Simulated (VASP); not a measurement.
# Hf4Te (P4mm) in VASP: single point with PBE

Aim: the single point of Hf4Te with PBE.

Program: VASP 6.6.1. These are calculated values, not measurements. Logs are shortened: lines on timing, memory, paths and dates and some standing lists are left out, and cuts for length are marked.

### 1 The cell of the first run

It takes space group P4mm (No. 99, tetragonal). Conventional cell: a = 4.913 Å, b = 4.913 Å, c = 6.211 Å, α = 90.00°, β = 90.00°, γ = 90.00°. Within 3.9 Å of Hf (site symmetry 4mm) lie 6 Hf at 2.95 to 3.23 Å. Within 3.7 Å of Hf (site symmetry 2mm) lie 8 Hf at 2.80 to 3.47 Å and 2 Te at 3.03 Å. Within 3.7 Å of Hf (site symmetry 4mm) lie 6 Hf at 2.80 to 3.23 Å and 4 Te at 3.50 Å. Te (site symmetry 4mm) has 8 Hf at 3.03 to 3.50 Å within 4.0 Å.

The cell was generated, and may not be a known phase.

### 2 Single point, PBE

Input file INCAR:

```
SYSTEM = Hf4Te
  PREC = Accurate
  ENCUT = 500
  EDIFF = 1E-6
  ISMEAR = 0
  SIGMA = 0.2
  LREAL = .FALSE.
  LASPH = .TRUE.
  NELM = 120
  ALGO = Normal
  ISIF = 2
  LWAVE = .FALSE.
  LCHARG = .FALSE.
  GGA = PE
  NBANDS = 31
  GGA_COMPAT = .FALSE.
```

Input file KPOINTS:

```
Automatic mesh
0
G
  3 3 4
  0 0 0
```

Input file POSCAR:

```
Hf4Te
1.0
    4.9131325366      0.0000000000      0.0000000000
    0.0000000000      4.9131325366      0.0000000000
    0.0000000000      0.0000000000      6.2112497869
Hf Te
4 1
Direct
    0.0000000000      0.0000000000      0.7757312195
    0.0000000000      0.5000000000      0.0393317566
    0.5000000000      0.0000000000      0.0393317566
    0.0000000000      0.0000000000      0.2553321355
    0.5000000000      0.5000000000      0.3253641218
```

Potentials or basis: VASP PAW PBE potentials, release 64 (Hf_pv, Te).

Launch:

```sh
$ cat potpaw_PBE.64/Hf_pv/POTCAR potpaw_PBE.64/Te/POTCAR > POTCAR
$ mpirun -np 1 vasp_std > vasp.out
```

OUTCAR:

```text
SYSTEM = Hf4Te
   PREC = Accurate
   ENCUT = 500
   EDIFF = 1E-6
   ISMEAR = 0
   LREAL = .FALSE.
   LASPH = .TRUE.
   NELM = 120
   ISIF = 2
   GGA = PE

 ion  position               nearest neighbor table
   1  0.000  0.000  0.776-   2 2.95   3 2.95   2 2.95   3 2.95   4 2.98   4 3.23
   2  0.000  0.500  0.039-   4 2.80   4 2.80   1 2.95   1 2.95   5 3.03   5 3.03   3 3.47   3 3.47
                             3 3.47   3 3.47
   3  0.500  0.000  0.039-   4 2.80   4 2.80   1 2.95   1 2.95   5 3.03   5 3.03   2 3.47   2 3.47
                             2 3.47   2 3.47
   4  0.000  0.000  0.255-   2 2.80   3 2.80   2 2.80   3 2.80   1 2.98   1 3.23   5 3.50   5 3.50
                             5 3.50   5 3.50
   5  0.500  0.500  0.325-   2 3.03   3 3.03   3 3.03   2 3.03   4 3.50   4 3.50   4 3.50   4 3.50

  LATTYP: Found a simple tetragonal cell.
 ALAT       =     4.9131325366
 C/A-ratio  =     1.2642137660

  Lattice vectors:

 A1 = (   4.9131325366,   0.0000000000,   0.0000000000)
 A2 = (   0.0000000000,   4.9131325366,   0.0000000000)
 A3 = (   0.0000000000,   0.0000000000,   6.2112497869)

Analysis of symmetry for initial positions (statically):
=====================================================================
 Subroutine PRICEL returns:
 Original cell was already a primitive cell.

 Routine SETGRP: Setting up the symmetry group for a
 simple tetragonal supercell.

 Subroutine GETGRP returns: Found  8 space group operations
 (whereof  8 operations were pure point group operations)
 out of a pool of 16 trial point group operations.

The static configuration has the point symmetry C_4v.

Analysis of symmetry for dynamics (positions and initial velocities):
=====================================================================
 Subroutine PRICEL returns:
 Original cell was already a primitive cell.

 Routine SETGRP: Setting up the symmetry group for a
 simple tetragonal supercell.

 Subroutine GETGRP returns: Found  8 space group operations
 (whereof  8 operations were pure point group operations)
 out of a pool of 16 trial point group operations.

The dynamic configuration has the point symmetry C_4v.

 Subroutine INISYM returns: Found  8 space group operations
 (whereof  8 operations are pure point group operations),
 and found     1 'primitive' translations

----------------------------------------------------------------------------------------

                                     Primitive cell

  volume of cell :     149.9326

  direct lattice vectors                    reciprocal lattice vectors
     4.913132537  0.000000000  0.000000000     0.203536134  0.000000000  0.000000000
     0.000000000  4.913132537  0.000000000     0.000000000  0.203536134  0.000000000
     0.000000000  0.000000000  6.211249787     0.000000000  0.000000000  0.160998194

  length of vectors
     4.913132537  4.913132537  6.211249787     0.203536134  0.203536134  0.160998194

  position of ions in fractional coordinates (direct lattice)
     0.000000000  0.000000000  0.775731220
     0.000000000  0.500000000  0.039331757
     0.500000000  0.000000000  0.039331757
     0.000000000  0.000000000  0.255332135
     0.500000000  0.500000000  0.325364122

  ion indices of the primitive-cell ions
   primitive index   ion index
                 1           1
                 2           2
                 3           3
                 4           4
                 5           5

----------------------------------------------------------------------------------------

 KPOINTS: Automatic mesh

Automatic generation of k-mesh.
 Grid dimensions read from file:
 generate k-points for:    3    3    4

 Generating k-lattice:

  Cartesian coordinates                     Fractional coordinates (reciprocal lattice)
     0.067845378  0.000000000  0.000000000     0.333333333  0.000000000  0.000000000
     0.000000000  0.067845378  0.000000000     0.000000000  0.333333333  0.000000000
     0.000000000  0.000000000  0.040249549     0.000000000  0.000000000  0.250000000

  Length of vectors
     0.067845378  0.067845378  0.040249549

  Shift w.r.t. Gamma in fractional coordinates (k-lattice)
     0.000000000  0.000000000  0.000000000

 Subroutine IBZKPT returns following result:
 ===========================================

 Found      9 irreducible k-points:

 Following reciprocal coordinates:
            Coordinates               Weight
  0.000000  0.000000  0.000000      1.000000
  0.333333  0.000000  0.000000      4.000000
  0.333333  0.333333  0.000000      4.000000
  0.000000  0.000000  0.250000      2.000000
  0.333333  0.000000  0.250000      8.000000
  0.333333  0.333333  0.250000      8.000000
  0.000000  0.000000  0.500000      1.000000
  0.333333  0.000000  0.500000      4.000000
  0.333333  0.333333  0.500000      4.000000
   k-points           NKPTS =      9   k-points in BZ     NKDIM =      9   number of bands    NBANDS=     31
   number of dos      NEDOS =    301   number of ions     NIONS =      5
   total plane-waves  NPLWV =  62208
   dimension x,y,z NGX =    36 NGY =   36 NGZ =   48
   dimension x,y,z NGXF=    72 NGYF=   72 NGZF=   96
   ions per type =               4   1
   NGX,Y,Z   is equivalent  to a cutoff of  12.18, 12.18, 12.85 a.u.
   NGXF,Y,Z  is equivalent  to a cutoff of  24.36, 24.36, 25.69 a.u.
 SYSTEM =  Hf4Te
   PREC   = accura    normal or accurate (medium, high low for compatibility)
   ISTART =      0    job   : 0-new  1-cont  2-samecut
   ICHARG =      2    charge: 1-file 2-atom 10-const
   ISPIN  =      1    spin polarized calculation?
   LNONCOLLINEAR =      F non collinear calculations
   LSORBIT =      F    spin-orbit coupling
   LASPH  =      T    aspherical Exc in radial PAW
   ENCUT  =  500.0 eV  36.75 Ry    6.06 a.u.   8.96  8.96 11.32*2*pi/ulx,y,z
   NELM   =    120;   NELMIN=  2; NELMDL= -5     # of ELM steps
   EDIFF  = 0.1E-05   stopping-criterion for ELM
   LREAL  =      F    real-space projection
   EDIFFG = 0.1E-04   stopping-criterion for IOM
   NSW    =      0    number of steps for IOM
   IBRION =     -1    ionic relax: 0-MD 1-quasi-New 2-CG
   NFREE  =      0    steps in history (QN), initial steepest desc. (CG)
   ISIF   =      2    stress and relaxation
   ISYM   =      2    0-nonsym 1-usesym 2-fastsym
   POTIM  = 0.5000    time-step for ionic-motion
   TEBEG  =    0.0;   TEEND  =   0.0 temperature during run
   PSTRESS=    0.0 pullay stress
   NELECT =      46.0000    total number of electrons
   NUPDOWN=      -1.0000    fix difference up-down
   EMIN   =  10.00;   EMAX   =-10.00  energy-range for DOS
   EFERMI =   0.00;   METHOD = LEGACY
   ISMEAR =     0;   SIGMA  =   0.20  broadening in eV -4-tet -1-fermi 0-gaus
   EFERMI_NEDOS =   21; number of points for ismear=-14 and -15
   IALGO  =     38    algorithm
   IMIX   =      4    mixing-type and parameters
     AMIX     =   0.40;   BMIX     =  1.00
     AMIX_MAG =   1.60;   BMIX_MAG =  1.00
  volume/ion in A,a.u.               =      29.99       202.36
  Fermi-wavevector in a.u.,A,eV,Ry     =   1.104152  2.086544 16.587559  1.219151
  Thomas-Fermi vector in A             =   2.240620
   LORBIT       =      0    0 simple, 1 ext, 2 COOP (PROOUT), +10 PAW based schemes
   GGA     = PE    functional components
   LHFCALC =     F    Hartree Fock is set to
   AEXX    =    0.0000 exact exchange contribution
   IVDW    =     0    specifies the selected vdW correction
   LEPSILON=     F    determine dielectric tensor
   LRPA    =     F    only Hartree local field effects (RPA)
 non-spin polarized calculation
 Gauss-broadening in eV      SIGMA  =   0.20
  energy-cutoff  :      500.00
  volume of cell :      149.93
 maximum number of plane-waves:      3824
 NGX is ok and might be reduce to    36

 number of electron      46.0000012 magnetization

 Free energy of the ion-electron system (eV)
  ---------------------------------------------------
  ext. energy  EPLUGINS =         0.00000000
  ---------------------------------------------------
  free energy    TOTEN  =       -39.17502856 eV

  energy without entropy =      -39.03537194  energy(sigma->0) =      -39.10520025

 E-fermi :   3.7886     XC(G=0):  -9.5870

 val. band max:        3.7208414559   @ k =   0.0000   0.0000   0.2500
 cond. band min:       3.8484168705   @ k =   0.3333   0.0000   0.5000
 fundamental gap:      0.1275754146
 Fermi energy:         3.7886286747

 k-point     1 :       0.0000    0.0000    0.0000
  band No.  band energies     occupation
      1     -27.3066      2.00000
      2     -27.3066      2.00000
      3     -27.0773      2.00000
      4     -26.9200      2.00000
      5     -26.8807      2.00000
      6     -26.8807      2.00000
[... 23 lines left out ...]
     30       6.0261      0.00000
     31       6.2272      0.00000

 k-point     2 :       0.3333    0.0000    0.0000
  band No.  band energies     occupation
      1     -27.2832      2.00000
      2     -27.2684      2.00000
      3     -27.1299      2.00000
      4     -27.0072      2.00000
      5     -26.8886      2.00000
      6     -26.8867      2.00000
[... 23 lines left out ...]
     30       6.4995      0.00000
     31       6.5534      0.00000

 k-point     3 :       0.3333    0.3333    0.0000
  band No.  band energies     occupation
      1     -27.3831      2.00000
      2     -27.1345      2.00000
      3     -27.1273      2.00000
      4     -27.0403      2.00000
      5     -26.9958      2.00000
      6     -26.9098      2.00000
[... 23 lines left out ...]
     30       6.2741      0.00000
     31       6.7616      0.00000

 k-point     4 :       0.0000    0.0000    0.2500
  band No.  band energies     occupation
      1     -27.3022      2.00000
      2     -27.3022      2.00000
      3     -27.0389      2.00000
      4     -26.9038      2.00000
      5     -26.8845      2.00000
      6     -26.8845      2.00000
[... 125 lines left out ...]
     30       6.1943      0.00000
     31       6.2450      0.00000

 k-point     8 :       0.3333    0.0000    0.5000
  band No.  band energies     occupation
      1     -27.2739      2.00000
      2     -27.1980      2.00000
      3     -27.1346      2.00000
      4     -26.9638      2.00000
      5     -26.9046      2.00000
      6     -26.8912      2.00000
[... 23 lines left out ...]
     30       6.2712      0.00000
     31       6.3120      0.00000

 k-point     9 :       0.3333    0.3333    0.5000
  band No.  band energies     occupation
      1     -27.3034      2.00000
      2     -27.1437      2.00000
      3     -27.1360      2.00000
      4     -27.0283      2.00000
      5     -26.9824      2.00000
      6     -26.8757      2.00000
[... 23 lines left out ...]
     30       5.8272      0.00000
     31       6.1359      0.00000

------------------------ aborting loop because EDIFF is reached ----------------------------------------

  FORCE on cell =-STRESS in cart. coord.  units (eV):
  Direction    XX          YY          ZZ          XY          YZ          ZX
  --------------------------------------------------------------------------------------
  -------------------------------------------------------------------------------------
  Total       -0.1893029     -0.1893029      0.0486212      0.0000000      0.0000000      0.0000000
  in kB       -2.0228882     -2.0228882      0.5195660      0.0000000      0.0000000      0.0000000
  external PRESSURE =      -1.1754035 kB  Pullay stress =       0.0000000 kB

 VOLUME and BASIS-vectors are now :
 -----------------------------------------------------------------------------
  energy-cutoff  :      500.00
  volume of cell :      149.93
      direct lattice vectors                 reciprocal lattice vectors
     4.913132537  0.000000000  0.000000000     0.203536134  0.000000000  0.000000000
     0.000000000  4.913132537  0.000000000     0.000000000  0.203536134  0.000000000
     0.000000000  0.000000000  6.211249787     0.000000000  0.000000000  0.160998194

 POSITION                                       TOTAL-FORCE (eV/Angst)
 -----------------------------------------------------------------------------------
      0.00000      0.00000      4.81826        -0.000000     -0.000000      0.075678
      0.00000      2.45657      0.24430         0.000000     -0.000000      0.016867
      2.45657      0.00000      0.24430         0.000000     -0.000000      0.016867
      0.00000      0.00000      1.58593         0.000000     -0.000000     -0.046307
      2.45657      2.45657      2.02092         0.000000      0.000000     -0.063105
 -----------------------------------------------------------------------------------
    total drift:                                0.000000     -0.000000      0.000404

  FREE ENERGIE OF THE ION-ELECTRON SYSTEM (eV)
  ---------------------------------------------------
  free  energy   TOTEN  =       -39.1750285575 eV

  energy  without entropy=      -39.0353719395  energy(sigma->0) =      -39.10520025
```

Wall time 44 s (1 thread of Intel Xeon 8481C, shared host); peak memory 0.25 GiB.

What came out:

| Quantity | Value |
| --- | --- |
| Free energy | -39.1750 eV |
| Pressure | -0.1 GPa |
| Largest force | 0.076 eV/Å |
| Band gap on the k mesh | zero (bands 23 and 24 overlap by 0.06 eV) |

Forces in eV/Å, atoms in the order of the input:
```
Hf   0.000  0.000  0.076
Hf   0.000  0.000  0.017
Hf   0.000  0.000  0.017
Hf   0.000  0.000 -0.046
Te   0.000  0.000 -0.063
```

Stress tensor (GPa, compression positive):
```
-0.20  0.00  0.00
 0.00 -0.20  0.00
 0.00  0.00  0.05
```

Caveat: the k points lie up to 0.43 Å⁻¹ apart; spin-orbit coupling is left out, which moves the levels of the heavy elements.

The gap in the log of VASP goes by the Fermi energy; the results here count the filled bands.